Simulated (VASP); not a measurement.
A run of VASP 6.6.1 is set up as follows.

INCAR

```
SYSTEM = TiZn
ALGO = Normal ; EDIFF = 1E-6
ENCUT = 500 ; GGA_COMPAT = .False.
ISIF = 2 ; ISMEAR = 0
LASPH = .True. ; LCHARG = .True.
LELF = .True. ; LREAL = .False.
LVHAR = .True. ; LWAVE = .False.
NBANDS = 19 ; NELM = 120
PREC = Accurate ; SIGMA = 0.15
```

Contents of KPOINTS:

```
k-points
0
Gamma
  16 16 16
  0 0 0
```

File POSCAR:

```
TiZn
1.0
    3.1237475700      0.0000000000      0.0000000000
    0.0000000000      3.1237475700      0.0000000000
    0.0000000000      0.0000000000      3.1237475700
Ti Zn
1 1
Direct
    0.5000000000      0.5000000000      0.5000000000
    0.0000000000      0.0000000000      0.0000000000
```

Potentials or basis: VASP PAW LDA potentials, release 64 (Ti_sv, Zn).

Launch:

```sh
$ cat potpaw_LDA.64/Ti_sv/POTCAR potpaw_LDA.64/Zn/POTCAR > POTCAR
$ mpirun -np 1 vasp_std > vasp.out
```

What does it give for the band gap on the k mesh?

Zero (bands 12 and 13 overlap by 0.28 eV).

Estimate the pressure.

-6.7 GPa.

Caveat: the cell stands under tension.

The LDA single point behind this (2 atoms in its input) took 37 s on one MPI rank of Intel Xeon Platinum 8259CL (Skylake/Cascade Lake). The host was shared with other jobs, which can slow a run.
